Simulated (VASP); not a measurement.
# PtSeO in VASP: further runs

PtSeO is run at these levels: PBE, r2SCAN; tasks: single point.

All numbers are computed with VASP 6.6.1; they aren't measurements. Logs are shortened: lines on timing, memory, paths and dates and some standing lists are left out, and cuts for length are marked.

**1. The cell of the first run**

The cell holds a slab with vacuum, 3 atoms: a = 3.906 Å, b = 3.906 Å, c = 29.706 Å, α = 90.00°, β = 90.00°, γ = 120.00°.

**2. Single point, PBE**

INCAR reads:

```
SYSTEM = PtSeO
  ALGO = Normal
  DIPOL = 0.5 0.5 0.303
  EDIFF = 1E-6
  ENCUT = 520
  GGA = PE
  IDIPOL = 3
  ISIF = 2
  ISMEAR = 0
  LASPH = .TRUE.
  LCHARG = .FALSE.
  LDIPOL = .TRUE.
  LREAL = .FALSE.
  LWAVE = .FALSE.
  NBANDS = 18
  NELM = 60
  PREC = Accurate
  SIGMA = 0.01
```

KPOINTS reads:

```
k-points
0
G
  12 12 1
  0 0 0
```

POSCAR reads:

```
PtSeO
1.0
    3.9064729086      0.0000000000      0.0000000000
   -1.9532364543      3.3831047780      0.0000000000
    0.0000000000      0.0000000000     29.7059848384
Pt O Se
1 1 1
Direct
    0.3333333333      0.6666666667      0.3017839725
    0.6666666667      0.3333333333      0.3340255620
    0.6666666667      0.3333333333      0.2730982208
```

Potentials or basis: VASP PAW PBE potentials, release 64 (Pt, O, Se).

Started as:

```console
> cat potpaw_PBE.64/Pt/POTCAR potpaw_PBE.64/O/POTCAR potpaw_PBE.64/Se/POTCAR > POTCAR
> mpirun -np 1 vasp_std > vasp.out
```

OUTCAR:

```text
SYSTEM = PtSeO
   EDIFF = 1E-6
   ENCUT = 520
   GGA = PE
   ISIF = 2
   ISMEAR = 0
   LASPH = .TRUE.
   LREAL = .FALSE.
   NELM = 60
   PREC = Accurate

 ion  position               nearest neighbor table
   1  0.333  0.667  0.302-   3 2.41   3 2.41   3 2.41   2 2.45   2 2.45   2 2.45
   2  0.667  0.333  0.334-   3 1.81   1 2.45   1 2.45   1 2.45
   3  0.667  0.333  0.273-   2 1.81   1 2.41   1 2.41   1 2.41

  LATTYP: Found a hexagonal cell.
 ALAT       =     3.9064729086
 C/A-ratio  =     7.6042981824

  Lattice vectors:

 A1 = (   3.9064729086,   0.0000000000,   0.0000000000)
 A2 = (  -1.9532364543,   3.3831047780,   0.0000000000)
 A3 = (   0.0000000000,   0.0000000000,  29.7059848384)

Analysis of symmetry for initial positions (statically):
=====================================================================
 Subroutine PRICEL returns:
 Original cell was already a primitive cell.

 Routine SETGRP: Setting up the symmetry group for a
 hexagonal supercell.

 Subroutine GETGRP returns: Found  6 space group operations
 (whereof  6 operations were pure point group operations)
 out of a pool of 24 trial point group operations.

The static configuration has the point symmetry C_3v.

Analysis of symmetry for dynamics (positions and initial velocities):
=====================================================================
 Subroutine PRICEL returns:
 Original cell was already a primitive cell.

 Routine SETGRP: Setting up the symmetry group for a
 hexagonal supercell.

 Subroutine GETGRP returns: Found  6 space group operations
 (whereof  6 operations were pure point group operations)
 out of a pool of 24 trial point group operations.

The dynamic configuration has the point symmetry C_3v.

 Subroutine INISYM returns: Found  6 space group operations
 (whereof  6 operations are pure point group operations),
 and found     1 'primitive' translations

----------------------------------------------------------------------------------------

                                     Primitive cell

  volume of cell :     392.5945

  direct lattice vectors                    reciprocal lattice vectors
     3.906472909  0.000000000  0.000000000     0.255985392  0.147793235  0.000000000
    -1.953236454  3.383104778  0.000000000     0.000000000  0.295586470  0.000000000
     0.000000000  0.000000000 29.705984838     0.000000000  0.000000000  0.033663250

  length of vectors
     3.906472909  3.906472909 29.705984838     0.295586470  0.295586470  0.033663250

  position of ions in fractional coordinates (direct lattice)
     0.333333333  0.666666667  0.301783972
     0.666666667  0.333333333  0.334025562
     0.666666667  0.333333333  0.273098221

  ion indices of the primitive-cell ions
   primitive index   ion index
                 1           1
                 2           2
                 3           3

----------------------------------------------------------------------------------------

 KPOINTS: k-points

Automatic generation of k-mesh.
 Grid dimensions read from file:
 generate k-points for:   12   12    1

 Generating k-lattice:

  Cartesian coordinates                     Fractional coordinates (reciprocal lattice)
     0.021332116  0.012316103  0.000000000     0.083333333 -0.000000000  0.000000000
     0.000000000  0.024632206  0.000000000     0.000000000  0.083333333  0.000000000
     0.000000000  0.000000000  0.033663250     0.000000000  0.000000000  1.000000000

  Length of vectors
     0.024632206  0.024632206  0.033663250

  Shift w.r.t. Gamma in fractional coordinates (k-lattice)
     0.000000000  0.000000000  0.000000000

 Subroutine IBZKPT returns following result:
 ===========================================

 Found     19 irreducible k-points:

 Following reciprocal coordinates:
            Coordinates               Weight
  0.000000  0.000000  0.000000      1.000000
  0.083333  0.000000  0.000000      6.000000
  0.166667  0.000000  0.000000      6.000000
  0.250000  0.000000  0.000000      6.000000
  0.333333  0.000000  0.000000      6.000000
  0.416667  0.000000  0.000000      6.000000
[... 11 lines left out ...]
  0.333333  0.250000  0.000000     12.000000
  0.333333  0.333333  0.000000      2.000000
   k-points           NKPTS =     19   k-points in BZ     NKDIM =     19   number of bands    NBANDS=     18
   number of dos      NEDOS =    301   number of ions     NIONS =      3
   total plane-waves  NPLWV = 201600
   dimension x,y,z NGX =    30 NGY =   30 NGZ =  224
   dimension x,y,z NGXF=    60 NGYF=   60 NGZF=  448
   ions per type =               1   1   1
   NGX,Y,Z   is equivalent  to a cutoff of  12.77, 12.77, 12.54 a.u.
   NGXF,Y,Z  is equivalent  to a cutoff of  25.53, 25.53, 25.07 a.u.
 SYSTEM =  PtSeO
   PREC   = accura    normal or accurate (medium, high low for compatibility)
   ISTART =      0    job   : 0-new  1-cont  2-samecut
   ICHARG =      2    charge: 1-file 2-atom 10-const
   ISPIN  =      1    spin polarized calculation?
   LNONCOLLINEAR =      F non collinear calculations
   LSORBIT =      F    spin-orbit coupling
   LASPH  =      T    aspherical Exc in radial PAW
   ENCUT  =  520.0 eV  38.22 Ry    6.18 a.u.   7.26  7.26 55.23*2*pi/ulx,y,z
   NELM   =     60;   NELMIN=  2; NELMDL= -5     # of ELM steps
   EDIFF  = 0.1E-05   stopping-criterion for ELM
   LREAL  =      F    real-space projection
   EDIFFG = 0.1E-04   stopping-criterion for IOM
   NSW    =      0    number of steps for IOM
   IBRION =     -1    ionic relax: 0-MD 1-quasi-New 2-CG
   NFREE  =      0    steps in history (QN), initial steepest desc. (CG)
   ISIF   =      2    stress and relaxation
   ISYM   =      2    0-nonsym 1-usesym 2-fastsym
   POTIM  = 0.5000    time-step for ionic-motion
   TEBEG  =    0.0;   TEEND  =   0.0 temperature during run
   PSTRESS=    0.0 pullay stress
   NELECT =      22.0000    total number of electrons
   NUPDOWN=      -1.0000    fix difference up-down
   EMIN   =  10.00;   EMAX   =-10.00  energy-range for DOS
   EFERMI =   0.00;   METHOD = LEGACY
   ISMEAR =     0;   SIGMA  =   0.01  broadening in eV -4-tet -1-fermi 0-gaus
   EFERMI_NEDOS =   21; number of points for ismear=-14 and -15
   IALGO  =     38    algorithm
   IMIX   =      4    mixing-type and parameters
     AMIX     =   0.40;   BMIX     =  1.00
     AMIX_MAG =   1.60;   BMIX_MAG =  1.00
  volume/ion in A,a.u.               =     130.86       883.12
  Fermi-wavevector in a.u.,A,eV,Ry     =   0.626471  1.183859  5.339823  0.392466
  Thomas-Fermi vector in A             =   1.687736
   LORBIT       =      0    0 simple, 1 ext, 2 COOP (PROOUT), +10 PAW based schemes
   GGA     = PE    functional components
   LHFCALC =     F    Hartree Fock is set to
   AEXX    =    0.0000 exact exchange contribution
   IVDW    =     0    specifies the selected vdW correction
   LEPSILON=     F    determine dielectric tensor
   LRPA    =     F    only Hartree local field effects (RPA)
 non-spin polarized calculation
 Gauss-broadening in eV      SIGMA  =   0.01
  energy-cutoff  :      520.00
  volume of cell :      392.59
 maximum number of plane-waves:     10641
 NGX is ok and might be reduce to    30
   NGX = 15   NGY = 15   NGZ =111

 number of electron      22.0000000 magnetization

 dipolmoment           0.000000      0.000000      0.171246 electrons x Angstroem

 Free energy of the ion-electron system (eV)
  ---------------------------------------------------
  ext. energy  EPLUGINS =         0.00000000
  ---------------------------------------------------
  free energy    TOTEN  =       -13.85280026 eV

  energy without entropy =      -13.85280026  energy(sigma->0) =      -13.85280026

 E-fermi :  -3.7742     XC(G=0):  -1.7821

 val. band max:       -3.8581512418   @ k =   0.0833   0.0833   0.0000
 cond. band min:      -2.5508111928   @ k =   0.1667   0.0833   0.0000
 fundamental gap:      1.3073400490
 Fermi energy:        -3.7741866232

 k-point     1 :       0.0000    0.0000    0.0000
  band No.  band energies     occupation
      1     -23.6093      2.00000
      2     -17.2004      2.00000
      3     -10.1610      2.00000
      4     -10.1610      2.00000
      5      -9.4991      2.00000
      6      -7.2538      2.00000
[... 10 lines left out ...]
     17       1.5509      0.00000
     18       1.6240      0.00000

 k-point     2 :       0.0833    0.0000    0.0000
  band No.  band energies     occupation
      1     -23.5962      2.00000
      2     -17.1842      2.00000
      3     -10.2250      2.00000
      4     -10.1115      2.00000
      5      -9.4626      2.00000
      6      -7.2964      2.00000
[... 10 lines left out ...]
     17       1.6777      0.00000
     18       1.7481      0.00000

 k-point     3 :       0.1667    0.0000    0.0000
  band No.  band energies     occupation
      1     -23.5605      2.00000
      2     -17.1385      2.00000
      3     -10.3789      2.00000
      4      -9.9697      2.00000
      5      -9.3658      2.00000
      6      -7.4056      2.00000
[... 10 lines left out ...]
     17       1.9071      0.00000
     18       2.1118      0.00000

 k-point     4 :       0.2500    0.0000    0.0000
  band No.  band energies     occupation
      1     -23.5118      2.00000
      2     -17.0726      2.00000
      3     -10.5504      2.00000
      4      -9.7574      2.00000
      5      -9.2354      2.00000
      6      -7.5395      2.00000
[... 270 lines left out ...]
      4      -9.4901      2.00000
      5      -8.9462      2.00000
      6      -8.0237      2.00000
[... 10 lines left out ...]
     17       3.4903      0.00000
     18       3.6853      0.00000

 k-point    18 :       0.3333    0.2500    0.0000
  band No.  band energies     occupation
      1     -23.3975      2.00000
      2     -16.9004      2.00000
      3     -10.5204      2.00000
      4      -9.4770      2.00000
      5      -8.9177      2.00000
      6      -8.0885      2.00000
[... 10 lines left out ...]
     17       3.6673      0.00000
     18       4.0672      0.00000

 k-point    19 :       0.3333    0.3333    0.0000
  band No.  band energies     occupation
      1     -23.3912      2.00000
      2     -16.8902      2.00000
      3     -10.4504      2.00000
      4      -9.5202      2.00000
      5      -8.9131      2.00000
      6      -8.1239      2.00000
[... 10 lines left out ...]
     17       4.2115      0.00000
     18       4.6224      0.00000

------------------------ aborting loop because EDIFF is reached ----------------------------------------

 vacuum level on the upper side and lower side of the slab       (xc-potential included)         1.145        -1.158

  FORCE on cell =-STRESS in cart. coord.  units (eV):
  Direction    XX          YY          ZZ          XY          YZ          ZX
  --------------------------------------------------------------------------------------
  -------------------------------------------------------------------------------------
  Total        1.1945516      1.1945516      1.2557493     -0.0000000      0.0000000     -0.0000000
  in kB        4.8749624      4.8749624      5.1247103     -0.0000000      0.0000000     -0.0000000
  external PRESSURE =       4.9582117 kB  Pullay stress =       0.0000000 kB

 VOLUME and BASIS-vectors are now :
 -----------------------------------------------------------------------------
  energy-cutoff  :      520.00
  volume of cell :      392.59
      direct lattice vectors                 reciprocal lattice vectors
     3.906472909  0.000000000  0.000000000     0.255985392  0.147793235  0.000000000
    -1.953236454  3.383104778  0.000000000     0.000000000  0.295586470  0.000000000
     0.000000000  0.000000000 29.705984838     0.000000000  0.000000000  0.033663250

 POSITION                                       TOTAL-FORCE (eV/Angst)
 -----------------------------------------------------------------------------------
     -0.00000      2.25540      8.96479         0.000000      0.000000      0.046732
      1.95324      1.12770      9.92256        -0.000000     -0.000000      0.689374
      1.95324      1.12770      8.11265         0.000000     -0.000000     -0.736106
 -----------------------------------------------------------------------------------
    total drift:                               -0.000000     -0.000000     -0.000841

  FREE ENERGIE OF THE ION-ELECTRON SYSTEM (eV)
  ---------------------------------------------------
  free  energy   TOTEN  =       -13.8528002647 eV

  energy  without entropy=      -13.8528002647  energy(sigma->0) =      -13.85280026

 vacuum level on the upper side and lower side of the slab         2.508         0.164
```

Wall time 4.2 min (1 thread of Oxide Virtual Turin-like, shared host); peak memory 0.55 GiB.

What came out:

| Quantity | Value |
| --- | --- |
| Free energy | -13.8528 eV |
| Largest force | 0.736 eV/Å |
| Band gap on the k mesh | 1.31 eV (least direct gap 1.37 eV) |

Forces in eV/Å, atoms in the order of the input:
```
Pt   0.000  0.000  0.047
O    0.000  0.000  0.689
Se   0.000  0.000 -0.736
```

Levels at points of the mesh, in eV from the valence-band top:
```
           k point  band 8  band 9  band 10  band 11  band 12  band 13  band 14  band 15
(0.00, 0.00, 0.00)   -1.68   -0.48    -0.48    -0.22     1.87     1.87     2.69     4.13
(0.50, 0.00, 0.00)   -2.45   -2.07    -1.56    -0.69     1.56     2.07     4.44     5.97
```

Caveat: spin-orbit coupling is left out, which moves the levels of the heavy elements.

**3. Single point, r2SCAN**

POSCAR is that of step 2.

INCAR.step1 reads:

```
PREC     = Accurate       # precision mode
ENCUT    = 520            # plane-wave cutoff, eV
ISMEAR   = 0              # smearing method
SIGMA    = 0.01           # smearing width, eV
LREAL    = False          # projectors in reciprocal space
LASPH    = True           # aspherical terms in the spheres
NELM     = 60             # most SCF steps
LDIPOL   = True         
IDIPOL   = 3            
DIPOL    = 0.5 0.5 0.303
NBANDS   = 18             # bands
GGA      = PE             # functional
ALGO     = Normal         # electronic algorithm
EDIFF    = 1E-4           # SCF threshold, eV
LWAVE    = True           # write WAVECAR
LCHARG   = False          # write CHGCAR
```

INCAR.step2 reads:

```
PREC     = Accurate       # precision mode
ENCUT    = 520            # plane-wave cutoff, eV
EDIFF    = 1E-6           # SCF threshold, eV
ISMEAR   = 0              # smearing method
SIGMA    = 0.01           # smearing width, eV
LREAL    = False          # projectors in reciprocal space
LASPH    = True           # aspherical terms in the spheres
NELM     = 60             # most SCF steps
ALGO     = Normal         # electronic algorithm
ISIF     = 2              # what is computed and relaxed
LWAVE    = False          # write WAVECAR
LCHARG   = True           # write CHGCAR
LDIPOL   = True         
IDIPOL   = 3            
DIPOL    = 0.5 0.5 0.303
METAGGA  = R2SCAN         # meta-GGA
LMIXTAU  = True         
LELF     = True           # ELF
LVHAR    = True         
LVACPOTAV= True         
NBANDS   = 18             # bands
ISTART   = 1
```

KPOINTS reads:

```
regular mesh
0
Gamma
  12 12 1
```

Potentials or basis: VASP PAW PBE potentials, release 64 (Pt, O, Se).

Started as:

```console
> cat potpaw_PBE.64/Pt/POTCAR potpaw_PBE.64/O/POTCAR potpaw_PBE.64/Se/POTCAR > POTCAR
> cp INCAR.step1 INCAR
> mpirun -np 1 vasp_std > vasp.out
> cp INCAR.step2 INCAR
> mpirun -np 1 vasp_std > vasp.out
```

It took 22 min on 1 thread of Oxide Virtual Turin-like, shared host; peak memory 0.59 GiB.

Results (log left out):

* Free energy: -70.9245 eV
* Largest force: 0.152 eV/Å
* Band gap on the k mesh: 1.35 eV (least direct gap 1.50 eV)

Forces on the atoms (eV/Å):
```
Pt   0.000  0.000  0.007
O    0.000  0.000  0.145
Se   0.000  0.000 -0.152
```

Levels at points of the mesh, in eV from the valence-band top:
| k point | band 7 | band 8 | band 9 | band 10 | band 11 | band 12 | band 13 | band 14 | band 15 | band 16 |
| --- | --- | --- | --- | --- | --- | --- | --- | --- | --- | --- |
| (0.00, 0.00, 0.00) | -3.60 | -1.87 | -0.65 | -0.65 | -0.14 | 1.91 | 1.91 | 3.11 | 4.32 | 4.88 |
| (0.50, 0.00, 0.00) | -3.47 | -2.61 | -2.29 | -1.73 | -0.79 | 1.58 | 2.25 | 4.78 | 6.39 | 7.28 |

Caveat: the PAW data sets were made with another functional, which shifts forces and pressure a little; spin-orbit coupling is left out, which moves the levels of the heavy elements.
